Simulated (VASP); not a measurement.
The system is SrRuN2.

```
Sr Ru N
1.0
     3.96000    0.00000    0.00000
     0.00000    3.96000    0.00000
     0.00000    0.00000    3.86476
Sr Ru N
1 1 2
Direct
  0.50000 0.50000 0.50000
  0.00000 0.00000 0.00000
  0.50000 0.00000 0.00000
  0.00000 0.50000 0.00000
```

* Program: VASP 6.6.1
* Task: relaxation of cell and atoms
* Functional: PBE
* Potentials or basis: VASP PAW PBE potentials, release 64 (Sr_sv, Ru_pv, N)
* Cutoff: 600 eV
* k mesh: 4 × 4 × 4
* Occupations: gaussian, width 0.1 eV
* Spin: collinear spin, ferromagnetic start
* Starting moments: [0.0, 1.0, 0.0, 0.0] μB

At the start: pressure -6.5 GPa; volume 15.15 Å³/atom.

How do energy, volume and symmetry change on relaxing?

Over 9 steps the energy falls by 23.8 meV/atom and the volume is 14.89 Å³/atom (-1.7 %); space group P4/mmm (No. 123, to 0.1 Å) before and after; moment 0.00 μB per cell.

The path:
```csv
step,energy change (eV),largest force (eV/Å),pressure (GPa),volume (Å³)
1,0.0000,0.0000,-6.48,60.61
2,0.0586,0.0000,13.02,55.35
3,-0.0786,0.0000,0.89,58.25
4,-0.0786,0.0000,1.06,58.20
5,-0.0892,0.0000,0.77,58.71
6,-0.0951,0.0000,0.35,59.53
7,-0.0952,0.0000,0.39,59.44
8,-0.0947,0.0000,-0.71,59.81
9,-0.0954,0.0000,0.01,59.57
```

Final structure:
```xyz
4
Lattice="3.8678 0.0000 0.0000 0.0000 3.8678 0.0000 0.0000 0.0000 3.9819" Properties=species:S:1:pos:R:3 pbc="T T T"
Sr    1.9339    1.9339    1.9910
Ru    0.0000    3.8678    3.9819
N     1.9339    0.0000    0.0000
N     0.0000    1.9339    0.0000
```

Caveat: the k points lie up to 0.41 Å⁻¹ apart in the final cell, too coarse for converged energies and pressures of a metal.

The PBE cell relaxation behind this (4 atoms in its input) took 2.9 min of wall time on one MPI rank of Intel Xeon 6975P-C (Granite Rapids). Command: `mpirun -np 1 vasp_std > vasp.out`. The host was shared, so the time is rough.
